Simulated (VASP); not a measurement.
A run of VASP 6.6.1:

INCAR

```
PREC = Accurate
ENCUT = 510
EDIFF = 1E-6
ISMEAR = -1
SIGMA = 0.1
LREAL = False
LASPH = True
NELM = 120
ALGO = Normal
ISIF = 2
LWAVE = False
LCHARG = False
GGA = PS
IVDW = 12
NBANDS = 22
GGA_COMPAT = False
```

File KPOINTS:

```
regular mesh
0
Gamma
  8 8 8
```

The input POSCAR:

```
As
1.0
    1.8807970000      1.0858790000      3.5140620000
   -1.8807970000      1.0858790000      3.5140620000
    0.0000000000     -2.1717570000      3.5140620000
As
2
Direct
    0.7740000000      0.7740000000      0.7740000000
    0.2260000000      0.2260000000      0.2260000000
```

Potentials or basis: VASP PAW PBE potentials, release 64 (As_d).

The run is started by

```sh
$ cat potpaw_PBE.64/As_d/POTCAR > POTCAR
$ mpirun -np 1 vasp_std > vasp.out
```

Hardware: 1 thread of Intel(R) Xeon(R) Platinum 8259CL CPU @ 2.50GHz (Skylake/Cascade Lake) (shared host).

Problem. How long does it take, and how much memory?

Solution. Run time: 43 s on 1 thread of Intel(R) Xeon(R) Platinum 8259CL CPU @ 2.50GHz (Skylake/Cascade Lake) (shared host), peak memory 0.2 GiB. Counts: scf iterations 10, k points 65.
